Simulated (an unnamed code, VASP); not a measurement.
# One calculation of Rb, two programs

The input INCAR:

```
SYSTEM = Rb
  ALGO = Fast
  EDIFF = 1E-6
  ENCUT = 520
  GGA = PE
  ISIF = 2
  ISMEAR = 0
  IVDW = 12
  LASPH = .True.
  LCHARG = .False.
  LREAL = .False.
  LWAVE = .False.
  NBANDS = 16
  NELM = 60
  PREC = Accurate
  SIGMA = 0.15
```

The input KPOINTS:

```
k-points
0
Gamma
  12 12 6
  0 0 0
```

File POSCAR:

```
Rb
1.0
    2.6051640581     -4.5592842703      0.0000000000
    2.6051640581      4.5592842703      0.0000000000
    0.0000000000      0.0000000000      7.0599624849
Rb
2
Direct
    0.8359965595      0.1640034405      0.7500000000
    0.1640034405      0.8359965595      0.2500000000
```

Input for the unnamed code:

```yaml
crystal:
  lattice:
    - [2.6051640581, -4.5592842703, 0.0]
    - [2.6051640581, 4.5592842703, 0.0]
    - [0.0, 0.0, 7.0599624849]
  atoms:
    - { symbol: Rb, position: [0.8359965595, 0.1640034405, 0.75] }
    - { symbol: Rb, position: [0.1640034405, 0.8359965595, 0.25] }
basis:
  ecutwfc: 420
kpoints:
  mp_grid: { grid: [12, 12, 6] }
hamiltonian:
  xc: pbe
  dispersion: d3bj
scf:
  occupations: { method: gaussian, width: 0.15 }
output:
  forces: true
  stress: true
  eigenvalues: true
```

Change from the starting cell: volume 83.856 Å^3 an atom, stretch along c over the lengths across it, relative to the relaxed cell 0.8336.

Alike in both runs: task single point; functional PBE; dispersion D3(BJ); k mesh 12 × 12 × 6; occupations gaussian, width 0.15 eV; no spin polarisation.

|  | VASP | unnamed code |
| --- | --- | --- |
| version | VASP 6.6.1 | unnamed code |
| potentials or method | VASP PAW PBE potentials, release 64 (Rb_sv) | scalar-relativistic, plane waves, PAW |
| plane-wave cutoff (eV) | 520 | 420 |
| valence electrons in the cell | 18 | 18 |

|  | VASP | unnamed code | unnamed code less VASP |
| --- | --- | --- | --- |
| gap on the k mesh at the Fermi level (eV) | none | none | - |
| pressure (GPa) | 0.1 | 0.1 | 0.00 |
| traceless stress, the component that is largest in VASP (GPa) | 0.40 | 0.40 | 0.000 |

A gap of «none» marks a metal or a gap that the smearing closes.

Cost of the runs:

- unnamed code: 17 s of wall time on 1 thread of an Arm Neoverse V2, started by `dft run input.yaml --threads 1 --pin off --max-ram 2048MiB --backend cpu --events-out ev --progress --plain --runs-dir out`.

Each time is that of a single run on a shared host, so it is rough. A run may also have computed things that aren't shown. The unnamed code was a development build. These times show the scale of the cost.
